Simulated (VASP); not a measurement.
Runs of VASP 6.6.1 on BeGeSb2. It takes space group P3m1 (No. 156, trigonal). The conventional cell has a = 4.140 Å, b = 4.140 Å, c = 6.860 Å, α = 90.00°, β = 90.00°, γ = 120.00°. Within 3.2 Å of Be (site symmetry 3m) lie 4 Sb at 2.44 to 2.53 Å. Ge (site symmetry 3m) has 4 Sb at 2.63 to 2.67 Å within 3.5 Å. Within 3.3 Å of Sb (site symmetry 3m) lie 1 Be at 2.53 Å and 3 Ge at 2.67 Å. Within 3.2 Å of Sb (site symmetry 3m) lie 3 Be at 2.44 Å and 1 Ge at 2.63 Å. 

| k mesh | smearing | gap on the mesh (eV) | pressure (GPa) | largest force (eV/Å) |
| --- | --- | --- | --- | --- |
| 6 × 6 × 4 | fermi-dirac 0.02 eV | none | -0.8 | 0.18 |
| 6 × 6 × 4 | gaussian 0.05 eV | none | -0.8 | 0.18 |
| 6 × 6 × 4, shifted | fermi-dirac 0.02 eV | none | -0.8 | 0.24 |
| 5 × 5 × 5 | fermi-dirac 0.02 eV | none | (a) | 0.18 |
| 4 × 4 × 4 | fermi-dirac 0.02 eV | none | -0.5 | 0.15 |
| 6 × 6 × 4 | methfessel-paxton 0.001 eV | none | -0.8 | 0.18 |

Alike in all rows: task single point; level PBEsol; potentials or basis VASP PAW PBE potentials, release 64 (Be, Ge_d, Sb); no spin polarisation; cell as given; cutoff (eV) 600.

Question: Estimate the missing entries.

Answer: (a) -0.7.

Caveats: some runs use coarse meshes; the PAW data sets were made with another functional, which shifts forces and pressure a little; spin-orbit coupling is left out, which moves the levels of the heavy elements; semilocal functionals underestimate gaps, and a narrow one can read as zero (at least some runs).

A k mesh can miss the band edges, and the runs leave out spin-orbit coupling on Ge, Sb.

A gap of «none» marks levels without a gap at the run's occupations.

Time and hardware: 6 timed runs behind this (PBEsol single point; inputs of 4 atoms) took 48 s to 8.2 min of wall time each (median 62 s), on one MPI rank of Intel Xeon (Emerald Rapids) or Intel Xeon 8481C. Launch command: `mpirun -np 1 vasp_std > vasp.out`. The hosts were shared with other jobs.
